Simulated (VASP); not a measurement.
The system is Bi.

```
Bi
1.0
    -1.98143    1.98143    1.98143
     1.98143   -1.98143    1.98143
     1.98143    1.98143   -1.98143
Bi
1
Direct
  0.00000 0.00000 0.00000
```

This isn't the form of Bi at room conditions, which is rhombohedral.

Program: VASP 6.6.1. Alike in all runs: task single point; potentials or basis VASP PAW PBE potentials, release 64 (Bi_d); no spin polarisation; cell as given; k mesh 5 × 5 × 5; cutoff (eV) 520; smearing fermi-dirac 0.05 eV.

Question: Order these runs on this cell by their pressure, lowest first.
A. level r2SCAN50; share of exact exchange 0.5
B. level HF; share of exact exchange 1
C. level PBE0; share of exact exchange 0.25

Answer: A (-2.5 GPa), C (-0.9 GPa), B (3.1 GPa).

Caveats: all runs use coarse meshes; the PAW data sets were made with another functional, which shifts forces and pressure a little.

Timing: 3 timed runs behind this took 4 to 6.8 min of wall time each, on one MPI rank of AMD EPYC 7R43 (Zen 3) or Intel Xeon 6975P-C (Granite Rapids). The hosts were shared with other jobs.
